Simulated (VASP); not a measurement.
Here is a VASP 6.6.1 calculation.

The input INCAR:

```
  ALGO = Normal
  EDIFF = 1E-7
  EDIFFG = -0.005
  ENCUT = 500
  GGA = CA
  GGA_COMPAT = False
  IBRION = 2
  ISIF = 3
  ISMEAR = 0
  LASPH = True
  LCHARG = False
  LREAL = False
  LWAVE = False
  NELM = 120
  NELMIN = 4
  NSW = 70
  PREC = Accurate
  SIGMA = 0.02
```

File KPOINTS:

```
k-points
0
Gamma
  8 8 8
```

Contents of POSCAR:

```
SnTe
1.0
    0.0000000000      3.1508500000      3.1508500000
    3.1508500000      0.0000000000      3.1508500000
    3.1508500000      3.1508500000      0.0000000000
Sn Te
1 1
Direct
    0.0000000000      0.0000000000      0.0000000000
    0.5000000000      0.5000000000      0.5000000000
```

Potentials or basis: VASP PAW LDA potentials, release 64 (Sn_d, Te).

Command:

```sh
$ cat potpaw_LDA.64/Sn_d/POTCAR potpaw_LDA.64/Te/POTCAR > POTCAR
$ mpirun -np 1 vasp_std > vasp.out
```

(1) What does it give for the relaxed volume?

(2) What does it give for the space group after relaxing (to 0.1 Å)?

Results:

(1) 30.36 Å³/atom.

(2) Fm-3m (No. 225).

Cost: the LDA cell relaxation behind this (2 atoms in its input) took 26 s of wall time on one MPI rank of Intel Xeon 8481C. The host was shared with other jobs.
